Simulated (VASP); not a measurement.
# Sb2Pt (Fm-3m) in VASP: notebook

Runs on Sb2Pt. Level: PBE. Tasks: single point, relaxation of cell and atoms.

Everything below comes from runs of VASP 6.6.1. Logs are shortened: lines on timing, memory, paths and dates and some standing lists are left out, and cuts for length are marked.

### 1 The cell of the first run

It takes space group Fm-3m (No. 225, cubic). The conventional cell has a = 6.646 Å, b = 6.646 Å, c = 6.646 Å, α = 90.00°, β = 90.00°, γ = 90.00°. Within 3.8 Å of Sb (site symmetry -43m) lie 4 Pt at 2.88 Å and 6 Sb at 3.32 Å. Pt (site symmetry m-3m) has 8 Sb at 2.88 Å within 3.8 Å.

### 2 Single point, PBE

Contents of INCAR:

```
SYSTEM = Sb2Pt
PREC = Accurate
ENCUT = 520
EDIFF = 1E-6
ISMEAR = 0
SIGMA = 0.1
LREAL = .False.
LASPH = .True.
NELM = 100
ALGO = Normal
ISIF = 2
LWAVE = .False.
LCHARG = .True.
GGA = PE
LELF = .True.
LVHAR = .True.
NBANDS = 17
```

Contents of KPOINTS:

```
Automatic mesh
0
Gamma
  6 6 6
  0 0 0
```

Contents of POSCAR:

```
Sb2Pt
1.0
    0.0000000000      3.3230768450      3.3230768450
    3.3230768450      0.0000000000      3.3230768450
    3.3230768450      3.3230768450      0.0000000000
Sb Pt
2 1
Direct
    0.2500000000      0.2500000000      0.2500000000
    0.7500000000      0.7500000000      0.7500000000
    0.0000000000      0.0000000000      0.0000000000
```

Potentials or basis: VASP PAW PBE potentials, release 64 (Sb, Pt).

On the command line:

```bash
$ cat potpaw_PBE.64/Sb/POTCAR potpaw_PBE.64/Pt/POTCAR > POTCAR
$ mpirun -np 1 vasp_std > vasp.out
```

OUTCAR:

```text
SYSTEM = Sb2Pt
   PREC = Accurate
   ENCUT = 520
   EDIFF = 1E-6
   ISMEAR = 0
   LREAL = .False.
   LASPH = .True.
   NELM = 100
   ISIF = 2
   GGA = PE

 ion  position               nearest neighbor table
   1  0.250  0.250  0.250-   3 2.88   3 2.88   3 2.88   3 2.88   2 3.32   2 3.32   2 3.32   2 3.32
                             2 3.32   2 3.32
   2  0.750  0.750  0.750-   3 2.88   3 2.88   3 2.88   3 2.88   1 3.32   1 3.32   1 3.32   1 3.32
                             1 3.32   1 3.32
   3  0.000  0.000  0.000-   2 2.88   2 2.88   2 2.88   1 2.88   2 2.88   1 2.88   1 2.88   1 2.88

  LATTYP: Found a face centered cubic cell.
 ALAT       =     6.6461536900

  Lattice vectors:

 A1 = (   0.0000000000,   3.3230768450,   3.3230768450)
 A2 = (   3.3230768450,   0.0000000000,   3.3230768450)
 A3 = (   3.3230768450,   3.3230768450,   0.0000000000)

Analysis of symmetry for initial positions (statically):
=====================================================================
 Subroutine PRICEL returns:
 Original cell was already a primitive cell.

 Routine SETGRP: Setting up the symmetry group for a
 face centered cubic supercell.

 Subroutine GETGRP returns: Found 48 space group operations
 (whereof 48 operations were pure point group operations)
 out of a pool of 48 trial point group operations.

The static configuration has the point symmetry O_h .

Analysis of symmetry for dynamics (positions and initial velocities):
=====================================================================
 Subroutine PRICEL returns:
 Original cell was already a primitive cell.

 Routine SETGRP: Setting up the symmetry group for a
 face centered cubic supercell.

 Subroutine GETGRP returns: Found 48 space group operations
 (whereof 48 operations were pure point group operations)
 out of a pool of 48 trial point group operations.

The dynamic configuration has the point symmetry O_h .

 Subroutine INISYM returns: Found 48 space group operations
 (whereof 48 operations are pure point group operations),
 and found     1 'primitive' translations

----------------------------------------------------------------------------------------

                                     Primitive cell

  volume of cell :      73.3924

  direct lattice vectors                    reciprocal lattice vectors
     0.000000000  3.323076845  3.323076845    -0.150462966  0.150462966  0.150462966
     3.323076845  0.000000000  3.323076845     0.150462966 -0.150462966  0.150462966
     3.323076845  3.323076845  0.000000000     0.150462966  0.150462966 -0.150462966

  length of vectors
[... 77 lines left out ...]
   EDIFFG = 0.1E-04   stopping-criterion for IOM
   NSW    =      0    number of steps for IOM
   IBRION =     -1    ionic relax: 0-MD 1-quasi-New 2-CG
   NFREE  =      0    steps in history (QN), initial steepest desc. (CG)
   ISIF   =      2    stress and relaxation
   ISYM   =      2    0-nonsym 1-usesym 2-fastsym
   POTIM  = 0.5000    time-step for ionic-motion
   TEBEG  =    0.0;   TEEND  =   0.0 temperature during run
   PSTRESS=    0.0 pullay stress
   NELECT =      20.0000    total number of electrons
   NUPDOWN=      -1.0000    fix difference up-down
   EMIN   =  10.00;   EMAX   =-10.00  energy-range for DOS
   EFERMI =   0.00;   METHOD = LEGACY
   ISMEAR =     0;   SIGMA  =   0.10  broadening in eV -4-tet -1-fermi 0-gaus
   EFERMI_NEDOS =   21; number of points for ismear=-14 and -15
   IALGO  =     38    algorithm
   IMIX   =      4    mixing-type and parameters
     AMIX     =   0.40;   BMIX     =  1.00
     AMIX_MAG =   1.60;   BMIX_MAG =  1.00
  volume/ion in A,a.u.               =      24.46       165.09
  Fermi-wavevector in a.u.,A,eV,Ry     =   1.061372  2.005703 15.327117  1.126511
  Thomas-Fermi vector in A             =   2.196786
   LORBIT       =      0    0 simple, 1 ext, 2 COOP (PROOUT), +10 PAW based schemes
   GGA     = PE    functional components
   LHFCALC =     F    Hartree Fock is set to
   AEXX    =    0.0000 exact exchange contribution
   IVDW    =     0    specifies the selected vdW correction
   LEPSILON=     F    determine dielectric tensor
   LRPA    =     F    only Hartree local field effects (RPA)
 non-spin polarized calculation
 Gauss-broadening in eV      SIGMA  =   0.10
  energy-cutoff  :      520.00
  volume of cell :       73.39
 maximum number of plane-waves:      1994
   NGX = 17   NGY = 17   NGZ = 17

 number of electron      20.0000000 magnetization

 Free energy of the ion-electron system (eV)
  ---------------------------------------------------
  ext. energy  EPLUGINS =         0.00000000
  ---------------------------------------------------
  free energy    TOTEN  =       -15.21000220 eV

  energy without entropy =      -15.19353110  energy(sigma->0) =      -15.20176665

 E-fermi :   8.4382     XC(G=0): -10.4642

 val. band max:        8.4071792559   @ k =  -0.3333   0.1667   0.0000
 cond. band min:       8.4764608904   @ k =   0.1667   0.0000   0.0000
 fundamental gap:      0.0692816345
 Fermi energy:         8.4381644675

 k-point     1 :       0.0000    0.0000    0.0000
  band No.  band energies     occupation
      1      -4.1082      2.00000
      2       2.0526      2.00000
      3       3.1300      2.00000
      4       3.1300      2.00000
      5       3.1300      2.00000
      6       5.0700      2.00000
[... 297 lines left out ...]
      4       3.2226      2.00000
      5       4.5450      2.00000
      6       4.6737      2.00000
[... 9 lines left out ...]
     16      16.1691      0.00000
     17      17.0159      0.00000

------------------------ aborting loop because EDIFF is reached ----------------------------------------

  FORCE on cell =-STRESS in cart. coord.  units (eV):
  Direction    XX          YY          ZZ          XY          YZ          ZX
  --------------------------------------------------------------------------------------
  -------------------------------------------------------------------------------------
  Total       -0.1071973     -0.1071973     -0.1071973      0.0000000      0.0000000     -0.0000000
  in kB       -2.3401486     -2.3401486     -2.3401486      0.0000000      0.0000000     -0.0000000
  external PRESSURE =      -2.3401486 kB  Pullay stress =       0.0000000 kB

 VOLUME and BASIS-vectors are now :
 -----------------------------------------------------------------------------
  energy-cutoff  :      520.00
  volume of cell :       73.39
      direct lattice vectors                 reciprocal lattice vectors
     0.000000000  3.323076845  3.323076845    -0.150462966  0.150462966  0.150462966
     3.323076845  0.000000000  3.323076845     0.150462966 -0.150462966  0.150462966
     3.323076845  3.323076845  0.000000000     0.150462966  0.150462966 -0.150462966

 POSITION                                       TOTAL-FORCE (eV/Angst)
 -----------------------------------------------------------------------------------
      1.66154      1.66154      1.66154         0.000000     -0.000000      0.000000
      4.98462      4.98462      4.98462         0.000000      0.000000     -0.000000
      0.00000      0.00000      0.00000        -0.000000     -0.000000     -0.000000
 -----------------------------------------------------------------------------------
    total drift:                               -0.000000      0.000000      0.000000

  FREE ENERGIE OF THE ION-ELECTRON SYSTEM (eV)
  ---------------------------------------------------
  free  energy   TOTEN  =       -15.2100021970 eV

  energy  without entropy=      -15.1935311036  energy(sigma->0) =      -15.20176665
```

stdout:

```text
POSCAR found type information on POSCAR SbPt
 POSCAR found :  2 types and       3 ions
 scaLAPACK will be used
 LDA part: xc-table for (Slater+PW92), standard interpolation
 POSCAR, INCAR and KPOINTS ok, starting setup
 FFT: planning ... GRIDC
 FFT: planning ... GRID_SOFT
 FFT: planning ... GRID
 WAVECAR not read
 entering main loop
```

Wall time 13 s (1 thread of Intel Xeon 6975P-C (Granite Rapids), shared host); peak memory 0.2 GiB.

What came out:

```
Free energy            : -15.2100 eV
Pressure               : -0.2 GPa
Band gap on the k mesh : zero (bands 10 and 11 overlap by 1.95 eV)
```

Caveat: spin-orbit coupling is left out, which moves the levels of the heavy elements.

### 3 Relaxation of cell and atoms, PBE

This run uses another cell than the first one, of 21.99 Å³/atom.

Contents of INCAR:

```
SYSTEM = Sb2Pt
ALGO = Normal ; EDIFF = 1E-7
EDIFFG = -0.05 ; ENCUT = 600
GGA = PE ; IBRION = 2
ISIF = 3 ; ISMEAR = 0
LASPH = .True. ; LCHARG = .False.
LREAL = .False. ; LWAVE = .False.
NELM = 80 ; NSW = 80
PREC = Accurate ; SIGMA = 0.1
```

Contents of KPOINTS:

```
k-points
0
Gamma
  6 6 6
  0 0 0
```

Contents of POSCAR:

```
Sb2Pt
1.0
    0.0000000000      3.2069532881      3.2069532881
    3.2069532881      0.0000000000      3.2069532881
    3.2069532881      3.2069532881      0.0000000000
Sb Pt
2 1
Direct
    0.2500000000      0.2500000000      0.2500000000
    0.7500000000      0.7500000000      0.7500000000
    0.0000000000      0.0000000000      0.0000000000
```

Potentials or basis: VASP PAW PBE potentials, release 64 (Sb, Pt).

On the command line:

```bash
$ cat potpaw_PBE.64/Sb/POTCAR potpaw_PBE.64/Pt/POTCAR > POTCAR
$ mpirun -np 1 vasp_std > vasp.out
```

It took 36 s on 1 thread of Intel Xeon 6975P-C (Granite Rapids), shared host; peak memory 0.22 GiB.

The run converged. Its results:

| Quantity | Value |
| --- | --- |
| Free energy | -15.2090 eV |
| Relaxed volume | 24.48 Å³/atom |
| Relaxed cell | a = 4.701 Å, b = 4.701 Å, c = 4.701 Å, α = 60.00°, β = 60.00°, γ = 60.00° |
| Space group after relaxing (to 0.1 Å) | Fm-3m (No. 225) |
| Energy gained by relaxing | 87.9 meV/atom |
| Ionic steps | 3 |
| Pressure after relaxing | -0.3 GPa |
| Band gap on the k mesh | zero (bands 10 and 11 overlap by 1.95 eV) |

The path:
| step | energy change (eV) | largest force (eV/Å) | pressure (GPa) | volume (Å³) |
| --- | --- | --- | --- | --- |
| 1 | 0.0000 | 0.0000 | 12.98 | 65.96 |
| 2 | 0.1364 | 0.0000 | -9.92 | 84.48 |
| 3 | -0.2638 | 0.0000 | -0.29 | 73.45 |

Final structure:
```xyz
3
Lattice="0.0000 3.3239 3.3239 3.3239 0.0000 3.3239 3.3239 3.3239 0.0000" Properties=species:S:1:pos:R:3 pbc="T T T"
Sb    1.6619    1.6619    1.6619
Sb    4.9858    4.9858    4.9858
Pt    0.0000    0.0000    0.0000
```

Levels at points of the mesh, in eV from the Fermi level:
```
           k point  band 7  band 8  band 9  band 10  band 11  band 12  band 13  band 14
(0.00, 0.00, 0.00)   -3.36    1.10    1.10     1.10     1.18     1.18     1.18     2.95
(0.50, 0.00, 0.00)   -3.30   -1.83   -1.83    -1.05    -0.85     1.43     1.43     5.65
(0.50, 0.50, 0.00)   -3.76   -3.38   -3.18    -1.63     1.56     4.39     4.39     4.40
```

Caveat: spin-orbit coupling is left out, which moves the levels of the heavy elements.

### 4 Single point, PBE

Contents of INCAR:

```
SYSTEM = Sb2Pt
PREC     = Accurate       ! precision mode
ENCUT    = 520            ! plane-wave cutoff, eV
EDIFF    = 1E-6           ! SCF threshold, eV
ISMEAR   = 0              ! smearing method
SIGMA    = 0.1            ! smearing width, eV
LREAL    = .False.        ! projectors in reciprocal space
LASPH    = .True.         ! aspherical terms in the spheres
NELM     = 100            ! most SCF steps
ALGO     = Normal         ! electronic algorithm
ISIF     = 2              ! what is computed and relaxed
LWAVE    = .False.        ! write WAVECAR
LCHARG   = .False.        ! write CHGCAR
GGA      = PE             ! functional
NBANDS   = 29             ! bands
```

Contents of KPOINTS:

```
Automatic mesh
0
Gamma
  8 8 6
  0 0 0
```

Contents of POSCAR:

```
Sb2Pt
1.0
    3.3213421086      3.3213421086      0.0000000000
   -3.3213421086      3.3213421086      0.0000000000
    0.0000000000      0.0000000000      6.6426842172
Sb Pt
4 2
Direct
    0.5000000000      0.0000000000      0.2500000000
    0.0000000000      0.5000000000      0.7500000000
    0.5000000000      0.0000000000      0.7500000000
    1.0000000000      0.5000000000      0.2500000000
    0.0000000000      1.0000000000      0.0000000000
    0.5000000000      0.5000000000      0.5000000000
```

Potentials or basis: VASP PAW PBE potentials, release 64 (Sb, Pt).

On the command line:

```bash
$ cat potpaw_PBE.64/Sb/POTCAR potpaw_PBE.64/Pt/POTCAR > POTCAR
$ mpirun -np 1 vasp_std > vasp.out
```

OUTCAR:

```text
SYSTEM = Sb2Pt
   PREC = Accurate
   ENCUT = 520
   EDIFF = 1E-6
   ISMEAR = 0
   LREAL = .False.
   LASPH = .True.
   NELM = 100
   ISIF = 2
   GGA = PE

 ion  position               nearest neighbor table
   1  0.500  0.000  0.250-   5 2.88   6 2.88   6 2.88   5 2.88   3 3.32   4 3.32   3 3.32   4 3.32
                             4 3.32   4 3.32
   2  0.000  0.500  0.750-   5 2.88   6 2.88   5 2.88   6 2.88   4 3.32   3 3.32   3 3.32   3 3.32
                             4 3.32   3 3.32
   3  0.500  0.000  0.750-   5 2.88   6 2.88   6 2.88   5 2.88   1 3.32   2 3.32   1 3.32   2 3.32
[... 996 lines left out ...]
  -------------------------------------------------------------------------------------
  Total       -0.1089769     -0.1089769     -0.2945260      0.0000000      0.0000000      0.0000000
  in kB       -1.1913629     -1.1913629     -3.2198331      0.0000000      0.0000000      0.0000000
  external PRESSURE =      -1.8675196 kB  Pullay stress =       0.0000000 kB

 VOLUME and BASIS-vectors are now :
 -----------------------------------------------------------------------------
  energy-cutoff  :      520.00
  volume of cell :      146.56
      direct lattice vectors                 reciprocal lattice vectors
     3.321342109  3.321342109  0.000000000     0.150541553  0.150541553  0.000000000
    -3.321342109  3.321342109  0.000000000    -0.150541553  0.150541553  0.000000000
     0.000000000  0.000000000  6.642684217     0.000000000  0.000000000  0.150541553

 POSITION                                       TOTAL-FORCE (eV/Angst)
 -----------------------------------------------------------------------------------
      1.66067      1.66067      1.66067        -0.000000      0.000000      0.000000
     -1.66067      1.66067      4.98201        -0.000000      0.000000      0.000000
      1.66067      1.66067      4.98201        -0.000000      0.000000     -0.000000
     -1.66067      1.66067      1.66067        -0.000000      0.000000      0.000000
      0.00000      0.00000      0.00000         0.000000     -0.000000      0.000000
      0.00000      3.32134      3.32134         0.000000     -0.000000      0.000000
 -----------------------------------------------------------------------------------
    total drift:                               -0.000000      0.000000      0.000000

  FREE ENERGIE OF THE ION-ELECTRON SYSTEM (eV)
  ---------------------------------------------------
  free  energy   TOTEN  =       -30.4579328572 eV

  energy  without entropy=      -30.4510969515  energy(sigma->0) =      -30.45451490
```

OSZICAR:

```text
N       E                     dE             d eps       ncg     rms          rms(c)
DAV:   1     0.224404129279E+03    0.22440E+03   -0.15486E+04  3480   0.116E+03
DAV:   2    -0.158298364664E+02   -0.24023E+03   -0.22908E+03  4049   0.215E+02
DAV:   3    -0.307808677291E+02   -0.14951E+02   -0.14401E+02  4322   0.547E+01
DAV:   4    -0.310575456681E+02   -0.27668E+00   -0.27563E+00  3853   0.764E+00
DAV:   5    -0.310616358547E+02   -0.40902E-02   -0.40894E-02  4299   0.106E+00    0.104E+01
DAV:   6    -0.306536862097E+02    0.40795E+00   -0.25764E+00  3733   0.105E+01    0.557E+00
DAV:   7    -0.305032734066E+02    0.15041E+00   -0.51429E-01  3661   0.523E+00    0.341E+00
DAV:   8    -0.304587714578E+02    0.44502E-01   -0.12957E-01  3806   0.214E+00    0.339E-01
DAV:   9    -0.304575709313E+02    0.12005E-02   -0.79447E-03  3772   0.544E-01    0.281E-01
DAV:  10    -0.304579400926E+02   -0.36916E-03   -0.16259E-03  3725   0.208E-01    0.785E-02
DAV:  11    -0.304579153970E+02    0.24696E-04   -0.13771E-04  3980   0.793E-02    0.320E-02
DAV:  12    -0.304579335843E+02   -0.18187E-04   -0.35993E-05  3685   0.264E-02    0.104E-02
DAV:  13    -0.304579322786E+02    0.13057E-05   -0.46606E-06  3978   0.137E-02    0.169E-03
DAV:  14    -0.304579328572E+02   -0.57858E-06   -0.41272E-07  2343   0.318E-03
   1 F= -.30457933E+02 E0= -.30454515E+02  d E =-.683591E-02
```

Wall time 2 min (1 thread of Intel Xeon 6975P-C (Granite Rapids), shared host); peak memory 0.38 GiB.

Results:

```yaml
Free_energy: -30.4579 eV
Pressure: -0.2 GPa
Band_gap_on_the_k_mesh: zero (bands 20 and 21 overlap by 1.95 eV)
```

Caveat: spin-orbit coupling is left out, which moves the levels of the heavy elements.

### 5 Relaxation of cell and atoms, PBE

Contents of INCAR:

```
SYSTEM = Sb2Pt
PREC = Accurate
ENCUT = 600
EDIFF = 1E-6
ISMEAR = 0
SIGMA = 0.1
LREAL = .False.
LASPH = .True.
NELM = 100
ALGO = Normal
ISIF = 3
LWAVE = .False.
LCHARG = .False.
GGA = PE
IBRION = 2
NSW = 80
EDIFFG = -0.015
```

Contents of KPOINTS:

```
regular mesh
0
Gamma
  8 8 6
  0 0 0
```

POSCAR is that of step 4.

On the command line:

```bash
$ cat potpaw_PBE.64/Sb/POTCAR potpaw_PBE.64/Pt/POTCAR > POTCAR
$ mpirun -np 1 vasp_std > vasp.out
```

It took 5.4 min on 1 thread of Intel Xeon 6975P-C (Granite Rapids), shared host; peak memory 0.46 GiB.

It converged, with:

```
Free energy                           : -30.4580 eV
Relaxed volume                        : 24.38 Å³/atom
Relaxed cell                          : a = 4.695 Å, b = 4.695 Å, c = 6.635 Å, α = 90.00°, β = 90.00°, γ = 90.00°
Space group after relaxing (to 0.1 Å) : Fm-3m (No. 225)
Energy gained by relaxing             : 0.0 meV/atom
Ionic steps                           : 4
Pressure after relaxing               : 0.0 GPa
Band gap on the k mesh                : zero (bands 20 and 21 overlap by 1.95 eV)
```

Step by step:
```
step  energy change (eV)  largest force (eV/Å)  pressure (GPa)  volume (Å³)
   1              0.0000                0.0000           -0.17       146.56
   2             -0.0001                0.0000            0.20       146.02
   3             -0.0002                0.0000            0.06       146.25
   4             -0.0002                0.0000            0.04       146.28
```

Final structure:
```
Sb Pt
1.0
     3.32009    3.32009    0.00000
    -3.32009    3.32009    0.00000
     0.00000    0.00000    6.63500
Sb Pt
4 2
Direct
  0.50000 0.00000 0.25000
  0.00000 0.50000 0.75000
  0.50000 0.00000 0.75000
  0.00000 0.50000 0.25000
  0.00000 0.00000 0.00000
  0.50000 0.50000 0.50000
```

Levels at points of the mesh, in eV from the Fermi level:
```
           k point  band 16  band 17  band 18  band 19  band 20  band 21  band 22  band 23  band 24
(0.00, 0.00, 0.00)    -3.25    -1.68     1.04     1.05     1.05     1.11     1.11     1.13     1.50
(0.50, 0.00, 0.00)    -2.99    -1.49    -1.49    -0.38    -0.38    -0.21    -0.21     1.66     1.66
(0.50, 0.50, 0.00)    -3.45    -3.25    -3.25    -1.68    -1.68     1.50     1.50     4.35     4.36
(0.00, 0.00, 0.50)    -2.55    -1.85    -1.85    -1.85    -1.85     1.81     1.81     2.00     2.00
(0.50, 0.00, 0.50)    -1.91    -1.91    -1.91    -1.12    -1.12    -0.90    -0.90     1.38     1.38
(0.50, 0.50, 0.50)    -3.29    -2.46    -2.46     0.30     0.30     0.30     0.30     3.04     3.04
```

Caveat: spin-orbit coupling is left out, which moves the levels of the heavy elements.

### 6 The runs side by side

| task | cell | k mesh | cutoff (eV) | gap on the mesh (eV) | pressure (GPa) | relaxed volume (Å³/atom) |
| --- | --- | --- | --- | --- | --- | --- |
| single point | a = 4.700 Å, angles 60.0°, 3 atoms, atomic positions A | 6 × 6 × 6 | 520 | none | -0.2 | - |
| relaxation of cell and atoms | relaxed from a = 4.535 Å, angles 60.0°, 3 atoms, atomic positions A | 6 × 6 × 6 | 600 | none | -0.3 | 24.48 |
| single point | a = 4.697, b = 4.697, c = 6.643 Å, 6 atoms, atomic positions B | 8 × 8 × 6 | 520 | none | -0.2 | - |
| relaxation of cell and atoms | relaxed from a = 4.697, b = 4.697, c = 6.643 Å, 6 atoms, atomic positions B | 8 × 8 × 6 | 600 | none | 0.0 | 24.38 |

Alike in all rows: level PBE; potentials or basis VASP PAW PBE potentials, release 64 (Sb, Pt); no spin polarisation; smearing gaussian 0.1 eV.

Caveats: spin-orbit coupling is left out, which moves the levels of the heavy elements.

Absolute energies hang on the potentials; compare differences alone.

The gap in the log of VASP goes by the Fermi energy; the results here count the filled bands.